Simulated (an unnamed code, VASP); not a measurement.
**PbO2: VASP beside the unnamed code**

```
CELL_PARAMETERS angstrom
0.00000 4.77800 4.77800
4.77800 0.00000 4.77800
4.77800 4.77800 0.00000
ATOMIC_POSITIONS crystal
Pb 0.12500 0.12500 0.12500
Pb 0.12500 0.12500 0.62500
Pb 0.12500 0.62500 0.12500
Pb 0.62500 0.12500 0.12500
O 0.92358 0.35881 0.35881
O 0.35881 0.35881 0.35881
O 0.32642 0.89119 0.89119
O 0.89119 0.89119 0.32642
O 0.89119 0.89119 0.89119
O 0.89119 0.32642 0.89119
O 0.35881 0.35881 0.92358
O 0.35881 0.92358 0.35881
```

Alike in both runs: functional PBE; k mesh 6 × 6 × 6; occupations gaussian, width 0.02 eV; no spin polarisation.

The unnamed code relaxed the structure, and its values are those at the end. VASP's run is a single point on that final structure, the one shown.

|  | VASP | unnamed code |
| --- | --- | --- |
| version | VASP 6.6.1 | unnamed code |
| potentials or method | VASP PAW PBE potentials, release 64 (Pb_d, O) | scalar-relativistic, plane waves, PAW |
| plane-wave cutoff (eV) | 520 | 420 |
| valence electrons in the cell | 104 | 104 |

```tsv
	VASP	unnamed code	unnamed code less VASP
gap on the k mesh at the Fermi level (eV)	0.64	0.67	+0.024
least direct gap on the mesh (eV)	0.64	0.67	+0.024
pressure (GPa)	0.3	0.0	-0.23
rms of the force components (eV/Å)	0.019	0.001	-0.0180
```

Spin-orbit coupling is off throughout.

How long it took:

|  | VASP | unnamed code |
| --- | --- | --- |
| wall time | not given | 30 s |
| run on | 1 core | 1 thread |
| processor | virtual AMD Turin | AMD EPYC 9R14 (Zen 4) |
| launch command | `mpirun -np 1 vasp_std > vasp.out` | `dft run input.yaml --threads 1 --pin off --max-ram 2560MiB --backend cpu --events-out ev --progress --plain --runs-dir out` |

Each time is that of a single run on a shared host, so it is rough. The unnamed code's time covers its whole relaxation, of 4 steps. The unnamed code was a development build. These times show the scale of the cost.
